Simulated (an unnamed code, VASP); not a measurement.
Mg2CdN2 in VASP and in the unnamed code

INCAR

```
PREC = Accurate ; ENCUT = 520
EDIFF = 1E-7 ; ISMEAR = 0
SIGMA = 0.03 ; LREAL = F
LASPH = T ; NELM = 80
ALGO = Normal ; ISIF = 2
LWAVE = F ; LCHARG = F
NBANDS = 21
```

KPOINTS

```
regular mesh
0
Gamma
  12 12 6
```

File POSCAR:

```
Mg2CdN2
1.0
    3.4107672875      0.0000000000      0.0000000000
   -1.7053836437      2.9538111174      0.0000000000
    0.0000000000      0.0000000000      5.7444777661
Mg Cd N
2 1 2
Direct
    0.6666666667      0.3333333333      0.1534420000
    0.3333333333      0.6666666667      0.8465580000
    0.0000000000      0.0000000000      0.5000000000
    0.6666666667      0.3333333333      0.7722310000
    0.3333333333      0.6666666667      0.2277690000
```

Input for the unnamed code:

```yaml
crystal:
  lattice:
    - [3.4107672875, 0.0, 0.0]
    - [-1.7053836437, 2.9538111174, 0.0]
    - [0.0, 0.0, 5.7444777661]
  atoms:
    - { symbol: Mg, position: [0.6666666667, 0.3333333333, 0.153442] }
    - { symbol: Mg, position: [0.3333333333, 0.6666666667, 0.846558] }
    - { symbol: Cd, position: [0.0, 0.0, 0.5] }
    - { symbol: "N", position: [0.6666666667, 0.3333333333, 0.772231] }
    - { symbol: "N", position: [0.3333333333, 0.6666666667, 0.227769] }
basis:
  ecutwfc: 420
kpoints:
  mp_grid: { grid: [12, 12, 6] }
hamiltonian:
  xc: lda
scf:
  occupations: { method: gaussian, width: 0.03 }
output:
  forces: true
  stress: true
  eigenvalues: true
```

Change from the starting cell: strain -0.040 along x and y, -0.040 along z, atoms carried along.

Alike in both runs: task single point; functional LDA; k mesh 12 × 12 × 6; occupations gaussian, width 0.03 eV; no spin polarisation.

```csv
,VASP,unnamed code
version,VASP 6.6.1,unnamed code
potentials or method,"VASP PAW LDA potentials, release 64 (Mg, Cd, N)","scalar-relativistic, plane waves, PAW"
plane-wave cutoff (eV),520,420
valence electrons in the cell,26,50
```

|  | VASP | unnamed code | unnamed code less VASP |
| --- | --- | --- | --- |
| gap on the k mesh at the Fermi level (eV) | 0.97 | 0.97 | -0.008 |
| least direct gap on the mesh (eV) | 1.34 | 1.32 | -0.016 |
| pressure (GPa) | 6.9 | 7.2 | +0.27 |
| traceless stress, the component that is largest in VASP (GPa) | -2.70 | -2.39 | +0.314 |
| rms of the force components (eV/Å) | 0.117 | 0.139 | +0.0214 |

LDA's correlation is that of Perdew and Zunger in VASP and of Perdew and Wang (1992) in the unnamed code. Atom by atom the forces differ by 0.027 eV/Å (rms over components). VASP's potentials hold 26 valence electrons a cell and the unnamed code's 50, so a difference there can come from the potentials and not from the codes.
